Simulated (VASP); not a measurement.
Input of a VASP 6.6.1 run:

The input INCAR:

```
PREC = Accurate
ENCUT = 520
EDIFF = 1E-8
ISMEAR = -1
SIGMA = 0.03
LREAL = False
LASPH = True
NELM = 120
ALGO = Normal
ISIF = 2
LWAVE = False
LCHARG = False
GGA = PE
LEFG = True
NBANDS = 15
GGA_COMPAT = False
```

KPOINTS

```
Automatic mesh
0
Gamma
  9 9 9
```

Contents of POSCAR:

```
YN
1.0
    0.0000000000      2.3887207261      2.3887207261
    2.3887207261      0.0000000000      2.3887207261
    2.3887207261      2.3887207261      0.0000000000
Y N
1 1
Direct
    0.0000000000      0.0000000000      0.0000000000
    0.5000000000      0.5000000000      0.5000000000
```

Potentials or basis: VASP PAW PBE potentials, release 64 (Y_sv, N).

Run with:

```console
$ cat potpaw_PBE.64/Y_sv/POTCAR potpaw_PBE.64/N/POTCAR > POTCAR
$ mpirun -np 1 vasp_std > vasp.out
```

Task: Predict the pressure.

Result: 14.8 GPa.

Task: Estimate the band gap on the k mesh.

Result: 0.12 eV (least direct gap 0.47 eV).

Caveat: the cell stands under pressure; semilocal functionals underestimate gaps, and a narrow one can read as zero; an odd mesh through Γ misses points on the zone boundary, where band edges can lie.

The VASP run behind this (2 atoms in its input) took 20 s of wall time on one MPI rank of AMD EPYC 7R13 (Zen 3). The host was shared, so the time is rough.
